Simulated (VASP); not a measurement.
# NdZrS2 (P4/mmm) in VASP: a series of runs, part 2 of 2

VASP 6.6.1. The steps go on from the part before.

## Step 3: Relaxation of cell and atoms, PBE

This run uses another cell than the first one, of 27.90 Å³/atom.

File INCAR:

```
SYSTEM = NdZrS2
ALGO     = Normal         ! electronic algorithm
EDIFF    = 1E-6           ! SCF threshold, eV
EDIFFG   = -0.08          ! ionic threshold
ENCUT    = 600            ! plane-wave cutoff, eV
GGA      = PE             ! functional
IBRION   = 2              ! ionic algorithm
ISIF     = 3              ! what is computed and relaxed
ISMEAR   = 0              ! smearing method
LASPH    = .TRUE.         ! aspherical terms in the spheres
LCHARG   = .FALSE.        ! write CHGCAR
LREAL    = .FALSE.        ! projectors in reciprocal space
LWAVE    = .FALSE.        ! write WAVECAR
NELM     = 80             ! most SCF steps
NSW      = 36             ! ionic steps
PREC     = Accurate       ! precision mode
SIGMA    = 0.2            ! smearing width, eV
```

File KPOINTS:

```
k-points
0
G
  4 4 4
  0 0 0
```

File POSCAR:

```
NdZrS2
1.0
    4.8403437700      0.0000000000      0.0000000000
    0.0000000000      4.8403437700      0.0000000000
    0.0000000000      0.0000000000      4.7640891300
Nd Zr S
1 1 2
Direct
    0.5000000000      0.5000000000      0.5000000000
    0.0000000000      0.0000000000      0.0000000000
    0.0000000000      0.0000000000      0.5000000000
    0.5000000000      0.5000000000      0.0000000000
```

Potentials or basis: VASP PAW PBE potentials, release 64 (Nd, Zr_sv, S).

Command:

```bash
cat potpaw_PBE.64/Nd/POTCAR potpaw_PBE.64/Zr_sv/POTCAR potpaw_PBE.64/S/POTCAR > POTCAR
mpirun -np 1 vasp_std > vasp.out
```

OUTCAR:

```text
SYSTEM = NdZrS2
   EDIFF = 1E-6
   EDIFFG = -0.08
   ENCUT = 600
   GGA = PE
   IBRION = 2
   ISIF = 3
   ISMEAR = 0
   LASPH = .TRUE.
   LREAL = .FALSE.
   NELM = 80
   NSW = 36
   PREC = Accurate

 ion  position               nearest neighbor table
   1  0.500  0.500  0.500-   4 2.38   4 2.38
   2  0.000  0.000  0.000-   3 2.38   3 2.38
   3  0.000  0.000  0.500-   2 2.38   2 2.38
   4  0.500  0.500  0.000-   1 2.38   1 2.38

  LATTYP: Found a simple tetragonal cell.
 ALAT       =     4.8403437700
 C/A-ratio  =     0.9842460280

  Lattice vectors:

 A1 = (   4.8403437700,   0.0000000000,   0.0000000000)
 A2 = (   0.0000000000,   4.8403437700,   0.0000000000)
 A3 = (   0.0000000000,   0.0000000000,   4.7640891300)

Analysis of symmetry for initial positions (statically):
=====================================================================
 Subroutine PRICEL returns:
 Original cell was already a primitive cell.

 Routine SETGRP: Setting up the symmetry group for a
 simple tetragonal supercell.

 Subroutine GETGRP returns: Found 16 space group operations
 (whereof 16 operations were pure point group operations)
 out of a pool of 16 trial point group operations.

The static configuration has the point symmetry D_4h.

Analysis of symmetry for dynamics (positions and initial velocities):
=====================================================================
 Subroutine PRICEL returns:
 Original cell was already a primitive cell.

 Routine SETGRP: Setting up the symmetry group for a
 simple tetragonal supercell.

[... 148 lines left out ...]
  ---------------------------------------------------
  free energy    TOTEN  =       -24.92656345 eV

  energy without entropy =      -24.59441974  energy(sigma->0) =      -24.76049159

------------------------ aborting loop EDIFF was not reached (unconverged)  ----------------------------

  FORCE on cell =-STRESS in cart. coord.  units (eV):
  Direction    XX          YY          ZZ          XY          YZ          ZX
  --------------------------------------------------------------------------------------
  -------------------------------------------------------------------------------------
  Total       -8.2416837     -8.2416837     17.6098621      0.0000000      0.0000000     -0.0000000
  in kB     -118.3025845   -118.3025845    252.7750738      0.0000000      0.0000000     -0.0000000
  external PRESSURE =       5.3899683 kB  Pullay stress =       0.0000000 kB
[... 1048 lines left out ...]
     22      15.8009      0.00229
     23      16.2621      0.00000

[... ionic steps 4 to 9 ...]

--------------------------------------- Ionic step       10  -------------------------------------------

 number of electron      38.0000002 magnetization

------------------------ aborting loop EDIFF was not reached (unconverged)  ----------------------------
[... 33 lines left out ...]
--------------------------------------- Ionic step       11  -------------------------------------------

 number of electron      38.0000001 magnetization

------------------------ aborting loop because EDIFF is reached ----------------------------------------

  FORCE on cell =-STRESS in cart. coord.  units (eV):
  Direction    XX          YY          ZZ          XY          YZ          ZX
  --------------------------------------------------------------------------------------
  -------------------------------------------------------------------------------------
  Total        2.2109437      2.2109437      4.0245958      0.0000000     -0.0000000      0.0000000
  in kB       47.4072189     47.4072189     86.2956809      0.0000000     -0.0000000      0.0000000
  external PRESSURE =      60.3700396 kB  Pullay stress =       0.0000000 kB
[... 25 lines left out ...]
--------------------------------------- Ionic step       12  -------------------------------------------

 number of electron      38.0000000 magnetization

 Free energy of the ion-electron system (eV)
  ---------------------------------------------------
  ext. energy  EPLUGINS =         0.00000000
  ---------------------------------------------------
  free energy    TOTEN  =       -28.89278914 eV

  energy without entropy =      -28.56088213  energy(sigma->0) =      -28.72683563

 E-fermi :   8.7142     XC(G=0): -11.1239

 val. band max:        8.7062914573   @ k =   0.0000   0.0000   0.0000
 cond. band min:       8.7175541230   @ k =   0.2500   0.0000   0.5000
 fundamental gap:      0.0112626657
 Fermi energy:         8.7141883078
[... 466 lines left out ...]
     22       8.9726      0.06763
     23       8.9895      0.05155

------------------------ aborting loop because EDIFF is reached ----------------------------------------

  FORCE on cell =-STRESS in cart. coord.  units (eV):
  Direction    XX          YY          ZZ          XY          YZ          ZX
  --------------------------------------------------------------------------------------
  -------------------------------------------------------------------------------------
  Total       -0.1658009     -0.1658009     -0.0367274      0.0000000      0.0000000      0.0000000
  in kB       -3.3704758     -3.3704758     -0.7466101      0.0000000      0.0000000      0.0000000
  external PRESSURE =      -2.4958539 kB  Pullay stress =       0.0000000 kB
[... 19 lines left out ...]
  FREE ENERGIE OF THE ION-ELECTRON SYSTEM (eV)
  ---------------------------------------------------
  free  energy   TOTEN  =       -28.8927891350 eV

  energy  without entropy=      -28.5608821274  energy(sigma->0) =      -28.72683563

 reached required accuracy - stopping structural energy minimisation
```

Run time: 33 min. Hardware: 1 thread of Intel Xeon 6975P-C (Granite Rapids), shared host; peak memory 0.29 GiB.

Results:

| Quantity | Value |
| --- | --- |
| Free energy | -28.8928 eV |
| Relaxed volume | 19.70 Å³/atom |
| Relaxed cell | a = 3.835 Å, b = 3.835 Å, c = 5.358 Å, α = 90.00°, β = 90.00°, γ = 90.00° |
| Space group after relaxing (to 0.1 Å) | P4/mmm (No. 123) |
| Pressure after relaxing | -0.2 GPa |
| Band gap on the k mesh | zero (bands 19 and 20 overlap by 0.24 eV) |

Final structure:
```cif
data_structure
_symmetry_space_group_name_H-M 'P 1'
_symmetry_Int_Tables_number 1
_cell_length_a 3.8354
_cell_length_b 3.8354
_cell_length_c 5.3576
_cell_angle_alpha 90.000
_cell_angle_beta 90.000
_cell_angle_gamma 90.000
_cell_volume 78.81
loop_
_atom_site_label
_atom_site_type_symbol
_atom_site_fract_x
_atom_site_fract_y
_atom_site_fract_z
_atom_site_occupancy
Nd1 Nd 0.50000 0.50000 0.50000 1
Zr1 Zr 0.00000 0.00000 0.00000 1
S1 S 0.00000 0.00000 0.50000 1
S2 S 0.50000 0.50000 0.00000 1
```

Caveat: the volume moved by over 15 % at a fixed basis, so the end points are rough; the highest band is partly filled, so the run has too few bands; spin-orbit coupling is left out, which moves the levels of the heavy elements; the run has no spin polarisation; semilocal functionals describe open f shells poorly, which spoils levels, moments and volumes.
